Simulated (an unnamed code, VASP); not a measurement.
# BN in VASP and in the unnamed code

INCAR

```
  PREC = Accurate
  ENCUT = 910
  EDIFF = 1E-6
  ISMEAR = 0
  SIGMA = 0.1
  LREAL = False
  LASPH = True
  NELM = 120
  ALGO = Normal
  ISIF = 2
  LWAVE = False
  LCHARG = False
  NBANDS = 11
  GGA_COMPAT = False
```

Contents of KPOINTS:

```
regular mesh
0
Gamma
  8 8 8
```

Contents of POSCAR:

```
BN
1.0
    0.0000000000      1.8130010000      1.8130010000
    1.8130010000      0.0000000000      1.8130010000
    1.8130010000      1.8130010000      0.0000000000
B N
1 1
Direct
    0.0000000000      0.0000000000      0.0000000000
    0.2500000000      0.2500000000      0.2500000000
```

Input for the unnamed code:

```yaml
crystal:
  lattice:
    - [0.0, 1.813001, 1.813001]
    - [1.813001, 0.0, 1.813001]
    - [1.813001, 1.813001, 0.0]
  atoms:
    - { symbol: B, position: [0.0, 0.0, 0.0] }
    - { symbol: "N", position: [0.25, 0.25, 0.25] }
basis:
  ecutwfc: 420
kpoints:
  mp_grid: { grid: [8, 8, 8] }
hamiltonian:
  xc: lda
  pseudopotentials: { kind: paw, paw: { folder: soft_1 } }
scf:
  occupations: { method: gaussian, width: 0.1 }
output:
  forces: true
  stress: true
  eigenvalues: true
```

Alike in both runs: task single point; functional LDA; k mesh 8 × 8 × 8; occupations gaussian, width 0.1 eV; no spin polarisation.

|  | VASP | unnamed code |
| --- | --- | --- |
| version | VASP 6.6.1 | unnamed code |
| potentials or method | VASP PAW LDA potentials, release 64 (B_h, N_h), cutoff 910 eV | scalar-relativistic, plane waves, PAW |
| valence electrons in the cell | 8 | 8 |

VASP gave:

```
gap on the k mesh at the Fermi level (eV) : 4.34
least direct gap on the mesh (eV)         : 8.64
```

Q: Estimate the unnamed code's values.

A: gap on the k mesh at the Fermi level (eV): 4.34; least direct gap on the mesh (eV): 8.65.

LDA's correlation is that of Perdew and Zunger in VASP and of Perdew and Wang (1992) in the unnamed code.

Noted on VASP's run: the cutoff is short for stress, so the pressure is rough.

Time and hardware:

|  | VASP | unnamed code |
| --- | --- | --- |
| wall time | not given | 0.49 s |
| run on | 1 core | 2 threads |
| processor | Intel Xeon 6975P-C (Granite Rapids) | AMD EPYC 7R43 (Zen 3) |
| launch command | `mpirun -np 1 vasp_std > vasp.out` | `dft run input.yaml --threads 2 --pin off --max-ram 6144MiB --backend cpu --events-out ev --progress --plain --runs-dir out` |

Each run was timed once on a host shared with other jobs, which can slow it. A run may also have computed things that aren't shown. The unnamed code was a development build.
